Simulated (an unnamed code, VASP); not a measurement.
**One calculation of YNbN2, two programs**

INCAR

```
  ALGO = Fast
  EDIFF = 1E-6
  EDIFFG = -0.01
  ENCUT = 600
  GGA = PE
  IBRION = 2
  ISIF = 3
  ISMEAR = 0
  LASPH = T
  LCHARG = F
  LREAL = F
  LWAVE = F
  NELM = 60
  NSW = 100
  PREC = Accurate
  SIGMA = 0.1
```

File KPOINTS:

```
k-points
0
Gamma
  14 14 10
```

POSCAR

```
YNbN2
1.0
    3.2832150064      0.0000000000      0.0000000000
    0.0000000000      3.2832150064      0.0000000000
    0.0000000000      0.0000000000      4.6284348111
Y Nb N
1 1 2
Direct
    0.5000000000      0.5000000000      0.5000000000
    0.0000000000      0.0000000000      0.0000000000
    0.0000000000      0.0000000000      0.5000000000
    0.5000000000      0.5000000000      0.0000000000
```

Input for the unnamed code:

```yaml
crystal:
  lattice:
    - [3.2832150064, 0.0, 0.0]
    - [0.0, 3.2832150064, 0.0]
    - [0.0, 0.0, 4.6284348111]
  atoms:
    - { symbol: "Y", position: [0.5, 0.5, 0.5] }
    - { symbol: Nb, position: [0.0, 0.0, 0.0] }
    - { symbol: "N", position: [0.0, 0.0, 0.5] }
    - { symbol: "N", position: [0.5, 0.5, 0.0] }
basis:
  ecutwfc: 420
kpoints:
  mp_grid: { grid: [14, 14, 10] }
hamiltonian:
  xc: pbe
scf:
  occupations: { method: gaussian, width: 0.1 }
output:
  forces: true
  stress: true
  eigenvalues: true
relax:
  adjacent_minimum: "off"
  f_tol: 0.01
  max_steps: 80
  cell: { stress_tol: 0.05 }
```

Change from the starting cell: species swapped into the SrCaS2 type (P4/mmm, No. 123).

Alike in both runs: task relaxation of cell and atoms; functional PBE; k mesh 14 × 14 × 10; occupations gaussian, width 0.1 eV; no spin polarisation.

|  | VASP | unnamed code |
| --- | --- | --- |
| version | VASP 6.6.1 | unnamed code |
| potentials or method | VASP PAW PBE potentials, release 64 (Y_sv, Nb_sv, N) | scalar-relativistic, plane waves, PAW |
| plane-wave cutoff (eV) | 600 | 420 |
| valence electrons in the cell | 34 | 34 |

VASP gave:

```
gap on the k mesh at the Fermi level, each at its own relaxed structure (eV)  : none
relaxed volume (Å³/atom)                                                      : 12.45
relaxed length of the cell vector where the two differ most in proportion (Å) : 3.288
```

Q: Which values does the unnamed code return?

A: gap on the k mesh at the Fermi level, each at its own relaxed structure (eV): none; relaxed volume (Å³/atom): 12.47; relaxed length of the cell vector where the two differ most in proportion (Å): 3.290.

A gap of «none» marks a metal or a gap that the smearing closes.

Run times:

- unnamed code: 101 s of wall time on 1 thread of an Intel Xeon at 2.5 GHz (Skylake/Cascade Lake), started by `dft run input.yaml --threads 1 --pin off --max-ram 2560MiB --backend cpu --events-out ev --progress --plain --runs-dir out`.

Each run was timed once on a host shared with other jobs, which can slow it. The unnamed code's time covers its whole relaxation, of 4 steps. The unnamed code was a development build. These times show the scale of the cost.
